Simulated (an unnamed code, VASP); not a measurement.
# Two plane-wave programs on PtS2

File INCAR:

```
SYSTEM = PtS2
PREC = Accurate ; ENCUT = 570
EDIFF = 1E-6 ; ISMEAR = 0
SIGMA = 0.05 ; LREAL = .FALSE.
LASPH = .TRUE. ; NELM = 200
ALGO = Normal ; ISIF = 2
LWAVE = .FALSE. ; LCHARG = .TRUE.
ISPIN = 2 ; MAGMOM = 0 0 0 0 0 0
LORBIT = 11 ; LMAXMIX = 4
LDAU = .TRUE. ; LDAUTYPE = 1
LDAUL = 2 -1 ; LDAUU = 5 0
LDAUJ = 0.9 0 ; LDAUPRINT = 1
LELF = .TRUE. ; LVHAR = .TRUE.
NBANDS = 43 ; GGA_COMPAT = .FALSE.
```

Contents of KPOINTS:

```
regular mesh
0
G
  6 6 2
  0 0 0
```

File POSCAR:

```
PtS2
1.0
    3.5431995400      0.0000000000      0.0000000000
   -1.7715997700      3.0685008100      0.0000000000
    0.0000000000      0.0000000000     10.0776001800
Pt S
2 4
Direct
    0.0000000000      0.0000000000      0.0000000000
    0.0000000000      0.0000000000      0.5000000000
    0.3333333333      0.6666666667      0.1250000000
    0.6666666667      0.3333333333      0.3750000000
    0.3333333333      0.6666666667      0.6250000000
    0.6666666667      0.3333333333      0.8750000000
```

Input for the unnamed code:

```yaml
crystal:
  lattice:
    - [3.54319954, 0.0, 0.0]
    - [-1.77159977, 3.06850081, 0.0]
    - [0.0, 0.0, 10.07760018]
  atoms:
    - { symbol: Pt, position: [0.0, 0.0, 0.0], spin: 4.0 }
    - { symbol: S, position: [0.3333333333, 0.6666666667, 0.125] }
    - { symbol: S, position: [0.6666666667, 0.3333333333, 0.375] }
    - { symbol: Pt, position: [0.0, 0.0, 0.5], spin: -4.0 }
    - { symbol: S, position: [0.3333333333, 0.6666666667, 0.625] }
    - { symbol: S, position: [0.6666666667, 0.3333333333, 0.875] }
basis:
  ecutwfc: 420
  ecutrho_ratio: 4
kpoints:
  mp_grid: { grid: [6, 6, 2] }
hamiltonian:
  xc: lda
  hubbard:
    sites:
      - { site: 0, l: d, u: 5.0, j: 0.9, starting_ns: [{ spin: up, occupation_matrix: s0up }, { spin: down, occupation_matrix: s0down }] }
      - { site: 3, l: d, u: 5.0, j: 0.9, starting_ns: [{ spin: up, occupation_matrix: s3up }, { spin: down, occupation_matrix: s3down }] }
    occupation_matrices:
      s0up:
        matrix:
          - [0.97, 0.0, 0.0, 0.0, 0.0]
          - [0.0, 0.97, 0.0, 0.0, 0.0]
          - [0.0, 0.0, 0.97, 0.0, 0.0]
          - [0.0, 0.0, 0.0, 0.97, 0.0]
          - [0.0, 0.0, 0.0, 0.0, 0.97]
      s0down:
        matrix:
          - [0.02, 0.0, 0.0, 0.0, 0.0]
          - [0.0, 0.35618, 0.0, 0.0, -0.45426]
          - [0.0, 0.0, 0.02, 0.0, 0.0]
          - [0.0, 0.0, 0.0, 0.02, 0.0]
          - [0.0, -0.45426, 0.0, 0.0, 0.63382]
      s3up:
        matrix:
          - [0.02, 0.0, 0.0, 0.0, 0.0]
          - [0.0, 0.35618, 0.0, 0.0, -0.45426]
          - [0.0, 0.0, 0.02, 0.0, 0.0]
          - [0.0, 0.0, 0.0, 0.02, 0.0]
          - [0.0, -0.45426, 0.0, 0.0, 0.63382]
      s3down:
        matrix:
          - [0.97, 0.0, 0.0, 0.0, 0.0]
          - [0.0, 0.97, 0.0, 0.0, 0.0]
          - [0.0, 0.0, 0.97, 0.0, 0.0]
          - [0.0, 0.0, 0.0, 0.97, 0.0]
          - [0.0, 0.0, 0.0, 0.0, 0.97]
    ns_hold: { iters: 8 }
scf:
  occupations: { method: gaussian, width: 0.05 }
  lower_state_search: "off"
  max_iter: 150
output:
  forces: true
  stress: true
  eigenvalues: true
  populations: true
  hubbard: { sites: [{ site: 0, l: d }, { site: 3, l: d }] }
  write_density: true
  write_potential: true
  elf: true
  volumetric_format: npy
magnetization:
  spin_polarized: true
```

Alike in both runs: task single point; functional LDA; k mesh 6 × 6 × 2; occupations gaussian, width 0.05 eV; collinear spin; Hubbard terms Pt d U = 5.0 eV, J = 0.9 eV.

|  | VASP | unnamed code |
| --- | --- | --- |
| version | VASP 6.6.1 | unnamed code |
| potentials or method | VASP PAW LDA potentials, release 64 (Pt_sv_GW, S) | scalar-relativistic, plane waves, PAW |
| plane-wave cutoff (eV) | 570 | 420 |
| valence electrons in the cell | 60 | 60 |

```tsv
	VASP	unnamed code	unnamed code less VASP
gap on the k mesh at the Fermi level (eV)	0.38	0.32	-0.063
least direct gap on the mesh (eV)	1.17	1.08	-0.096
pressure (GPa)	-6.7	-4.9	+1.83
rms of the force components (eV/Å)	0.316	0.259	-0.0577
```

LDA's correlation is that of Perdew and Zunger in VASP and of Perdew and Wang (1992) in the unnamed code. The programs project onto different local orbitals, so the same U acts differently, and such runs can settle in different states. The unnamed code's warnings: seeded moment not kept, specified occupation not kept, symmetry narrowed by occupation matrices.

Spin-orbit coupling is off throughout.

How long it took:

|  | unnamed code | VASP |
| --- | --- | --- |
| wall time | 4.8 s | not given |
| run on | 4 threads | 1 core |
| processor | Arm Neoverse V2 | Intel Xeon Platinum 8559C (Emerald Rapids) |
| launch command | `dft run input.yaml --threads 4 --pin off --max-ram 6144MiB --backend cpu --events-out ev --progress --plain --runs-dir out` | `mpirun -np 1 vasp_std > vasp.out` |

Each time is that of a single run on a shared host, so it is rough. A time includes anything else that the run computed. The unnamed code was a development build. These times show the scale of the cost.
